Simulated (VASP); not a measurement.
# Pb (Fm-3m) in VASP: further runs, part 2 of 2

VASP 6.6.1. Earlier steps stand in the parts before.

### 3 Single point, TPSS

POSCAR

```
Pb
1.0
    0.0000000000      2.4750200000      2.4750200000
    2.4750200000      0.0000000000      2.4750200000
    2.4750200000      2.4750200000      0.0000000000
Pb
1
Direct
    0.0000000000      0.0000000000      0.0000000000
```

INCAR.step1

```
SYSTEM = Pb
ISMEAR = 1
SIGMA = 0.1
LWAVE = .True.
LCHARG = .True.
ISIF = 2
NELM = 100
ALGO = Normal
PREC = Accurate
LASPH = .True.
LREAL = .False.
EDIFF = 1E-5
GGA_COMPAT = .False.
ENCUT = 500
GGA = PE
```

INCAR.step2

```
SYSTEM = Pb
METAGGA = TPSS
ISMEAR = 1
SIGMA = 0.1
LWAVE = .False.
LCHARG = .False.
ISIF = 2
NELM = 100
ALGO = All
PREC = Accurate
LASPH = .True.
LREAL = .False.
EDIFF = 1E-6
GGA_COMPAT = .False.
ENCUT = 500
LMIXTAU = .True.
ISTART = 1
ISEARCH = 1
```

KPOINTS

```
k-points
0
Gamma
  9 9 9
```

Potentials or basis: VASP PAW PBE potentials, release 64 (Pb_d).

Started as:

```
$ cat potpaw_PBE.64/Pb_d/POTCAR > POTCAR
$ cp INCAR.step1 INCAR
$ mpirun -np 1 vasp_std > vasp.out
$ cp INCAR.step2 INCAR
$ mpirun -np 1 vasp_std > vasp.out
```

OUTCAR:

```text
SYSTEM = Pb
   METAGGA = TPSS
   ISMEAR = 1
   ISIF = 2
   NELM = 100
   PREC = Accurate
   LASPH = .True.
   LREAL = .False.
   EDIFF = 1E-6
   ENCUT = 500
   ISTART = 1

 Found     35 irreducible k-points:

 Following reciprocal coordinates:
            Coordinates               Weight
  0.000000  0.000000  0.000000      1.000000
  0.111111  0.000000  0.000000      8.000000
  0.222222  0.000000  0.000000      8.000000
  0.333333  0.000000  0.000000      8.000000
  0.444444  0.000000  0.000000      8.000000
  0.111111  0.111111  0.000000      6.000000
   k-points           NKPTS =     35   k-points in BZ     NKDIM =     35   number of bands    NBANDS=     11
   number of dos      NEDOS =    301   number of ions     NIONS =      1
   total plane-waves  NPLWV =  21952
   dimension x,y,z NGX =    28 NGY =   28 NGZ =   28
   dimension x,y,z NGXF=    56 NGYF=   56 NGZF=   56
   ions per type =               1
   NGX,Y,Z   is equivalent  to a cutoff of  13.30, 13.30, 13.30 a.u.
   NGXF,Y,Z  is equivalent  to a cutoff of  26.60, 26.60, 26.60 a.u.
 SYSTEM =  Pb
   PREC   = accura    normal or accurate (medium, high low for compatibility)
   ISTART =      1    job   : 0-new  1-cont  2-samecut
   ICHARG =      0    charge: 1-file 2-atom 10-const
   ISPIN  =      1    spin polarized calculation?
   LNONCOLLINEAR =      F non collinear calculations
   LSORBIT =      F    spin-orbit coupling
   LASPH  =      T    aspherical Exc in radial PAW
   ENCUT  =  500.0 eV  36.75 Ry    6.06 a.u.   6.38  6.38  6.38*2*pi/ulx,y,z
   NELM   =    100;   NELMIN=  2; NELMDL=  0     # of ELM steps
   EDIFF  = 0.1E-05   stopping-criterion for ELM
   LREAL  =      F    real-space projection
   EDIFFG = 0.1E-04   stopping-criterion for IOM
   NSW    =      0    number of steps for IOM
   IBRION =     -1    ionic relax: 0-MD 1-quasi-New 2-CG
   NFREE  =      0    steps in history (QN), initial steepest desc. (CG)
   ISIF   =      2    stress and relaxation
   ISYM   =      2    0-nonsym 1-usesym 2-fastsym
   POTIM  = 0.5000    time-step for ionic-motion
   TEBEG  =    0.0;   TEEND  =   0.0 temperature during run

   SCALEE = 1.0000    scale energy and forces
   PSTRESS=    0.0 pullay stress
   NELECT =      14.0000    total number of electrons
   NUPDOWN=      -1.0000    fix difference up-down
   EMIN   =  10.00;   EMAX   =-10.00  energy-range for DOS
   EFERMI =   0.00;   METHOD = LEGACY
   ISMEAR =     1;   SIGMA  =   0.10  broadening in eV -4-tet -1-fermi 0-gaus
   EFERMI_NEDOS =   21; number of points for ismear=-14 and -15
   IALGO  =     58    algorithm
   IMIX   =      4    mixing-type and parameters
     AMIX     =   0.40;   BMIX     =  1.00
     AMIX_MAG =   1.60;   BMIX_MAG =  1.00
  volume/ion in A,a.u.               =      30.32       204.63
  Fermi-wavevector in a.u.,A,eV,Ry     =   1.265306  2.391081 21.782907  1.600999
  Thomas-Fermi vector in A             =   2.398566
   LORBIT       =      0    0 simple, 1 ext, 2 COOP (PROOUT), +10 PAW based schemes
   METAGGA = TPSS    functional components
   LHFCALC =     F    Hartree Fock is set to
   AEXX    =    0.0000 exact exchange contribution
   IVDW    =     0    specifies the selected vdW correction
   LEPSILON=     F    determine dielectric tensor
   LRPA    =     F    only Hartree local field effects (RPA)

   CSHIFT  =0.1000    complex shift for real part using Kramers Kronig

   OMEGAMAX=  -1.0    maximum frequency
 non-spin polarized calculation
 Methfessel and Paxton  Order N= 1 SIGMA  =   0.10
  energy-cutoff  :      500.00
  volume of cell :       30.32
 maximum number of plane-waves:       779
 NGX is ok and might be reduce to    28

 number of electron      13.9999999 magnetization

 Free energy of the ion-electron system (eV)
  ---------------------------------------------------
  ext. energy  EPLUGINS =         0.00000000
  ---------------------------------------------------
  free energy    TOTEN  =        -3.01808033 eV

  energy without entropy =       -3.01735681  energy(sigma->0) =       -3.01783916

 E-fermi :   7.1154     XC(G=0): -10.4494

 val. band max:        6.8876410607   @ k =  -0.3333   0.3333   0.1111
 cond. band min:       7.1202946700   @ k =  -0.2222   0.3333   0.1111
 fundamental gap:      0.2326536092
 Fermi energy:         7.1153773430

 k-point     1 :       0.0000    0.0000    0.0000
  band No.  band energies     occupation
      1      -9.9162      2.00000
      2      -9.9162      2.00000
      3      -9.9162      2.00000
      4      -9.7707      2.00000
      5      -9.7707      2.00000
      6      -4.5712      2.00000
      7      14.7296      0.00000
      8      14.7296      0.00000
      9      14.7296      0.00000
     10      17.0467      0.00000
     11      18.5506      0.00000

 k-point     2 :       0.1111    0.0000    0.0000
  band No.  band energies     occupation
      1      -9.9169      2.00000
      2      -9.8995      2.00000
      3      -9.8995      2.00000
      4      -9.7710      2.00000
      5      -9.7710      2.00000
      6      -4.3313      2.00000
      7      12.3337      0.00000
      8      14.4485      0.00000
      9      14.4485      0.00000
     10      16.6517      0.00000
     11      19.5387      0.00000

 k-point     3 :       0.2222    0.0000    0.0000
  band No.  band energies     occupation
      1      -9.9223      2.00000
      2      -9.8792      2.00000
      3      -9.8792      2.00000
      4      -9.7489      2.00000
      5      -9.7489      2.00000
      6      -3.6130      2.00000
      7       8.8406     -0.00000
      8      13.8523      0.00000
      9      13.8523      0.00000
     10      16.2965      0.00000
     11      19.1146      0.00000

 k-point     4 :       0.3333    0.0000    0.0000
  band No.  band energies     occupation
      1      -9.9339      2.00000
      2      -9.8884      2.00000
      3      -9.8884      2.00000
      4      -9.6899      2.00000
      5      -9.6899      2.00000
      6      -2.4593      2.00000
      7       5.6998      2.00000
      8      13.2832      0.00000
      9      13.2832      0.00000
     10      16.1877      0.00000
     11      17.8240      0.00000

 k-point     5 :       0.4444    0.0000    0.0000
  band No.  band energies     occupation
      1      -9.9442      2.00000
      2      -9.9018      2.00000
      3      -9.9018      2.00000
      4      -9.6431      2.00000
      5      -9.6431      2.00000
      6      -1.1762      2.00000
      7       3.4001      2.00000
      8      12.9472      0.00000
      9      12.9472      0.00000
     10      16.3367      0.00000
     11      16.9692      0.00000

 k-point     6 :       0.1111    0.1111    0.0000
  band No.  band energies     occupation
      1      -9.9358      2.00000
      2      -9.8817      2.00000
      3      -9.8817      2.00000
      4      -9.7917      2.00000
      5      -9.7562      2.00000
      6      -4.2514      2.00000
      7      13.0277      0.00000
      8      13.5429      0.00000
      9      13.5429      0.00000
     10      16.2001      0.00000
     11      18.7476      0.00000

 [... further k-points ...]

------------------------ aborting loop because EDIFF is reached ----------------------------------------

  FORCE on cell =-STRESS in cart. coord.  units (eV):
  Direction    XX          YY          ZZ          XY          YZ          ZX
  --------------------------------------------------------------------------------------
  -------------------------------------------------------------------------------------
  Total        0.1479882      0.1479882      0.1479882     -0.0000000      0.0000000      0.0000000
  in kB        7.8193663      7.8193663      7.8193663     -0.0000000      0.0000000      0.0000000
  external PRESSURE =       7.8193663 kB  Pullay stress =       0.0000000 kB

 VOLUME and BASIS-vectors are now :
 -----------------------------------------------------------------------------
  energy-cutoff  :      500.00
  volume of cell :       30.32
      direct lattice vectors                 reciprocal lattice vectors
     0.000000000  2.475020000  2.475020000    -0.202018570  0.202018570  0.202018570
     2.475020000  0.000000000  2.475020000     0.202018570 -0.202018570  0.202018570
     2.475020000  2.475020000  0.000000000     0.202018570  0.202018570 -0.202018570

 POSITION                                       TOTAL-FORCE (eV/Angst)
 -----------------------------------------------------------------------------------
      0.00000      0.00000      0.00000         0.000000      0.000000      0.000000
 -----------------------------------------------------------------------------------
    total drift:                               -0.000000     -0.000000      0.000000

  FREE ENERGIE OF THE ION-ELECTRON SYSTEM (eV)
  ---------------------------------------------------
  free  energy   TOTEN  =        -3.0180803269 eV

  energy  without entropy=       -3.0173569687  energy(sigma->0) =       -3.01783921
```

OUTCAR.step1:

```text
SYSTEM = Pb
   ISMEAR = 1
   ISIF = 2
   NELM = 100
   PREC = Accurate
   LASPH = .True.
[... 200 lines left out ...]
 POSITION                                       TOTAL-FORCE (eV/Angst)
 -----------------------------------------------------------------------------------
      0.00000      0.00000      0.00000         0.000000      0.000000      0.000000
 -----------------------------------------------------------------------------------
    total drift:                               -0.000000     -0.000000     -0.000000

  FREE ENERGIE OF THE ION-ELECTRON SYSTEM (eV)
  ---------------------------------------------------
  free  energy   TOTEN  =        -3.5687808224 eV

  energy  without entropy=       -3.5680722592  energy(sigma->0) =       -3.56854463
```

OSZICAR.step1:

```text
N       E                     dE             d eps       ncg     rms          rms(c)
DAV:   1     0.999177652544E+02    0.99918E+02   -0.72508E+03   782   0.145E+03
DAV:   2     0.105199087325E+01   -0.98866E+02   -0.97287E+02   785   0.325E+02
DAV:   3    -0.347082275933E+01   -0.45228E+01   -0.44690E+01   944   0.796E+01
DAV:   4    -0.357574281482E+01   -0.10492E+00   -0.10489E+00   928   0.134E+01
DAV:   5    -0.358044829035E+01   -0.47055E-02   -0.47054E-02  1008   0.251E+00    0.527E-01
DAV:   6    -0.357111361999E+01    0.93347E-02   -0.15329E-02   942   0.235E+00    0.263E-01
DAV:   7    -0.356884527916E+01    0.22683E-02   -0.67197E-03   905   0.150E+00    0.891E-02
DAV:   8    -0.356878499464E+01    0.60285E-04   -0.40511E-04   907   0.388E-01    0.105E-02
DAV:   9    -0.356878082242E+01    0.41722E-05   -0.10299E-05   543   0.675E-02
   1 F= -.35687808E+01 E0= -.35685446E+01  d E =-.708563E-03
```

It took 53 s on 1 thread of AMD EPYC 9R45 (Zen 5), shared host; peak memory 0.14 GiB.

What came out:

```
Free energy            : -3.0181 eV
Pressure               : 0.8 GPa
Band gap on the k mesh : zero (bands 7 and 8 overlap by 9.03 eV)
```

Caveat: the PAW data sets were made with another functional, which shifts forces and pressure a little; spin-orbit coupling is left out, which moves the levels of the heavy elements.

The gap in the log of VASP goes by the Fermi energy; the results here count the filled bands.